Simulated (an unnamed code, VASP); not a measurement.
One calculation of Zn2Si3N, two programs

```
CELL_PARAMETERS angstrom
2.81836 1.62718 3.04912
-2.81836 1.62718 3.04912
0.00000 -3.25437 3.04912
ATOMIC_POSITIONS crystal
Zn 0.62685 0.62685 0.62685
Zn 0.37315 0.37315 0.37315
Si 0.00000 0.50000 0.00000
Si 0.50000 0.00000 0.00000
Si 0.00000 0.00000 0.50000
N 0.00000 0.00000 0.00000
```

Change from the starting cell: species swapped into the Tb2Al3Co type (R-3m, No. 166).

Alike in both runs: task single point; functional PBE; k mesh 6 × 6 × 6; occupations gaussian, width 0.1 eV; collinear spin.

```csv
,VASP,unnamed code
version,VASP 6.6.1,unnamed code
potentials or method,"VASP PAW PBE potentials, release 64 (Zn, Si, N)","scalar-relativistic, plane waves, PAW"
plane-wave cutoff (eV),520,420
valence electrons in the cell,41,41
```

|  | VASP | unnamed code | unnamed code less VASP |
| --- | --- | --- | --- |
| gap on the k mesh at the Fermi level (eV) | none | none | - |
| pressure (GPa) | 0.2 | 0.1 | -0.16 |
| traceless stress, the component that is largest in VASP (GPa) | 0.10 | -0.06 | -0.163 |
| rms of the force components (eV/Å) | 0.008 | 0.003 | -0.0050 |
| net moment per atom (μB) | 0.00 | 0.00 | 0.000 |

Atom by atom the forces differ by 0.005 eV/Å (rms over components). A gap of «none» marks a metal or a gap that the smearing closes. The unnamed code's warnings: seeded moment not kept.

Cost of the runs:

|  | VASP | unnamed code |
| --- | --- | --- |
| wall time | not given | 22 s |
| run on | 1 core | 1 thread |
| processor | Intel Xeon 6975P-C (Granite Rapids) | AMD EPYC 7R43 (Zen 3) |
| launch command | `mpirun -np 1 vasp_std > vasp.out` | `dft run input.yaml --threads 1 --pin off --max-ram 2560MiB --backend cpu --events-out ev --progress --plain --runs-dir out` |

Each run was timed once on a shared host, so it is rough. A run may also have computed things that aren't shown. The unnamed code was a development build.
